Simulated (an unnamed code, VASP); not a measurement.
# TiO2: VASP beside the unnamed code

```
CELL_PARAMETERS angstrom
4.59675 0.00000 0.00000
0.00000 4.59675 0.00000
0.00000 0.00000 2.95367
ATOMIC_POSITIONS crystal
Ti 0.00000 0.00000 0.12696
Ti 0.50000 0.50000 0.62696
O 0.30461 0.30461 0.00000
O 0.19539 0.80461 0.50000
O 0.69539 0.69539 0.00000
O 0.80461 0.19539 0.50000
```

Change from the starting cell: all Ti atoms moved +0.375 Å, as atom 1 along Cartesian [0 0 1].

Alike in both runs: task single point; functional r2SCAN; k mesh 6 × 6 × 10; occupations gaussian, width 0.05 eV; no spin polarisation.

|  | VASP | unnamed code |
| --- | --- | --- |
| version | VASP 6.6.1 | unnamed code |
| potentials or method | VASP PAW PBE potentials, release 64 (Ti_sv, O) | scalar-relativistic, plane waves, PAW |
| plane-wave cutoff (eV) | 520 | 500 |
| valence electrons in the cell | 48 | 48 |

```tsv
	VASP	unnamed code	unnamed code less VASP
gap on the k mesh at the Fermi level (eV)	3.59	3.59	-0.004
least direct gap on the mesh (eV)	3.76	3.75	-0.008
pressure (GPa)	23.3	21.6	-1.72
traceless stress, the component that is largest in VASP (GPa)	6.66	6.28	-0.383
rms of the force components (eV/Å)	2.319	2.130	-0.1893
```

VASP's potentials were made for PBE, not for r2SCAN. Atom by atom the forces differ by 0.189 eV/Å (rms over components). With one functional, cell and mesh, what is left measures potentials, basis and numerics.

Run times:

- unnamed code: 39 s of wall time on 1 thread of an Intel Xeon at 2.5 GHz (Skylake/Cascade Lake), started by `dft run input.yaml --threads 1 --pin off --max-ram 2560MiB --backend cpu --events-out ev --progress --plain --runs-dir out`.

Each time is that of a single run on a host shared with other jobs, which can slow it. A run may also have computed things that aren't shown. The unnamed code was a development build.
